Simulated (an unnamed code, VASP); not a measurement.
# MgO in VASP and in the unnamed code

```
Mg O
1.0
     3.16600    0.00000    0.00000
    -1.58300    2.74184    0.00000
     0.00000    0.00000   28.00000
Mg O
1 1
Direct
  0.33333 0.66667 0.51275
  0.66667 0.33333 0.48725
```

Alike in both runs: task single point; functional LDA; k mesh 9 × 9 × 1; occupations gaussian, width 0.02 eV; no spin polarisation.

|  | VASP | unnamed code |
| --- | --- | --- |
| version | VASP 6.6.1 | unnamed code |
| potentials or method | VASP PAW LDA potentials, release 64 (Mg, O), cutoff 520 eV | scalar-relativistic, plane waves, PAW |
| valence electrons in the cell | 8 | 16 |

VASP gave:

* gap on the k mesh at the Fermi level (eV): 0.93
* least direct gap on the mesh (eV): 0.93
* rms of the force components (eV/Å): 2.035

Which values does the unnamed code return?

gap on the k mesh at the Fermi level (eV): 0.95; least direct gap on the mesh (eV): 0.95; rms of the force components (eV/Å): 2.019.

LDA's correlation is that of Perdew and Zunger in VASP and of Perdew and Wang (1992) in the unnamed code. Atom by atom the forces differ by 0.017 eV/Å (rms over components). VASP's potentials hold 8 valence electrons a cell and the unnamed code's 16, so a difference there can come from the potentials and not from the codes.

How long it took:

- unnamed code: 0.65 s of wall time on 4 threads of an Intel Xeon 6975P-C (Granite Rapids), started by `dft run input.yaml --threads 4 --pin off --max-ram 12288MiB --backend cpu --events-out ev --progress --plain --runs-dir out`.

Each time is that of a single run on a host shared with other jobs, which can slow it. A run may also have computed things that aren't shown. The unnamed code was a development build.
